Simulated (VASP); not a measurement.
Write the native input for VASP 6.6.1 that does the following.

- Task: single point
- Functional: PBEsol
- Potentials or basis: VASP PAW PBE potentials, release 64 (V_sv, Sn_d, O)
- Cutoff: 520 eV
- k mesh: 4 × 4 × 3
- Occupations: gaussian, width 0.05 eV
- Spin: no spin polarisation
- Hubbard terms: V d U = 3.0 eV
- Dipole correction: no
- Further INCAR settings: ALGO = Normal; EDIFF = 1e-07; NBANDS = 64

The structure of VSn3O8 lies in POSCAR:

```
VSn3O8
1.0
    4.7373500000      0.0000000000      0.0000000000
    0.0000000000      4.7373500000      0.0000000000
    0.0000000000      0.0000000000      6.3728000000
V Sn O
1 3 8
Direct
    1.0000000000      0.0000000000      1.0000000000
    1.0000000000      0.0000000000      0.5000000000
    0.5000000000      0.5000000000      0.2450939399
    0.5000000000      0.5000000000      0.7549060601
    0.2922349315      0.2922349315      1.0000000000
    0.3075473415      0.3075473415      0.5000000000
    0.1883256379      0.8116743621      0.2370416750
    0.1883256379      0.8116743621      0.7629583250
    0.7077650685      0.7077650685      1.0000000000
    0.6924526585      0.6924526585      0.5000000000
    0.8116743621      0.1883256379      0.2370416750
    0.8116743621      0.1883256379      0.7629583250
```

These files were run (other wordings do the same):

INCAR

```
SYSTEM = VSn3O8
PREC     = Accurate       ! precision mode
ENCUT    = 520            ! plane-wave cutoff, eV
EDIFF    = 1E-7           ! SCF threshold, eV
ISMEAR   = 0              ! smearing method
SIGMA    = 0.05           ! smearing width, eV
LREAL    = .False.        ! projectors in reciprocal space
LASPH    = .True.         ! aspherical terms in the spheres
NELM     = 150            ! most SCF steps
ALGO     = Normal         ! electronic algorithm
ISIF     = 2              ! what is computed and relaxed
LWAVE    = .False.        ! write WAVECAR
LCHARG   = .True.         ! write CHGCAR
LMAXMIX  = 4              ! l up to which the mixer works
LDAU     = .True.         ! DFT+U
LDAUTYPE = 2            
LDAUL    = 2 -1 -1        ! shell
LDAUU    = 3 0 0          ! U, eV
LDAUJ    = 0 0 0        
LDAUPRINT= 1            
GGA      = PS             ! functional
LELF     = .True.         ! ELF
LVHAR    = .True.       
NBANDS   = 64             ! bands
```

KPOINTS

```
Automatic mesh
0
Gamma
  4 4 3
  0 0 0
```

Potentials or basis: VASP PAW PBE potentials, release 64 (V_sv, Sn_d, O).

Launch:

```console
$ cat potpaw_PBE.64/V_sv/POTCAR potpaw_PBE.64/Sn_d/POTCAR potpaw_PBE.64/O/POTCAR > POTCAR
$ mpirun -np 1 vasp_std > vasp.out
```

It gave:

```yaml
Pressure: -4.8 GPa
Largest_force: 0.321 eV/Å
Band_gap_on_the_k_mesh: zero (an odd number of electrons rules out a gap without spin polarisation)
```

Caveat: the cell stands under tension; the PAW data sets were made with another functional, which shifts forces and pressure a little; spin-orbit coupling is left out, which moves the levels of the heavy elements; an odd number of electrons without spin polarisation forces a metal; a magnetic or distorted state may lie lower; the run has no spin polarisation; U without spin polarisation on a metal has little footing.

Wall time 2.8 min on 1 thread of Intel Xeon 8259CL (shared host), peak memory 0.26 GiB.
